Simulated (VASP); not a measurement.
Write the native input for VASP 6.6.1 that does the following.

```
Task                   : single point
Functional             : PBEsol
Potentials or basis    : VASP PAW PBE potentials, release 64 (Pd)
Cutoff                 : 500 eV
k mesh                 : 15 × 15 × 15
Occupations            : fermi-dirac, width 0.1 eV
Spin                   : non-collinear spin, zero start, spin-orbit coupling
Starting moments       : [[0.0, 0.0, 0.0]] μB
Dipole correction      : no
Further INCAR settings : ALGO = Normal; EDIFF = 1e-06; NBANDS = 21
```

The structure of Pd lies in POSCAR:

```
Pd
1.0
    0.0000000000      1.9465000000      1.9465000000
    1.9465000000      0.0000000000      1.9465000000
    1.9465000000      1.9465000000      0.0000000000
Pd
1
Direct
    0.0000000000      0.0000000000      0.0000000000
```

One way to write it, as run:

INCAR

```
SYSTEM = Pd
ALGO = Normal ; EDIFF = 1E-6
ENCUT = 500 ; GGA = PS
GGA_COMPAT = .False. ; ISIF = 2
ISMEAR = -1 ; LASPH = .True.
LCHARG = .True. ; LMAXMIX = 4
LORBIT = 11 ; LORBMOM = .True.
LREAL = .False. ; LSORBIT = .True.
LVHAR = .True. ; LWAVE = .False.
MAGMOM = 0 0 0 ; NBANDS = 21
NELM = 200 ; PREC = Accurate
SIGMA = 0.1
```

KPOINTS

```
k-points
0
Gamma
  15 15 15
  0 0 0
```

Potentials or basis: VASP PAW PBE potentials, release 64 (Pd).

Launch:

```console
$ cat potpaw_PBE.64/Pd/POTCAR > POTCAR
$ mpirun -np 1 vasp_ncl > vasp.out
```

It gave:

```yaml
Pressure: -2.5 GPa
Net_moment: 0.00 μB per cell
Valence_electrons_inside_the_program's_atomic_spheres: Pd 9.42
```

Caveat: the PAW data sets were made with another functional, which shifts forces and pressure a little.

Wall time 70 s on 1 thread of Intel Xeon 8481C, with other jobs on the host, peak memory 0.19 GiB.
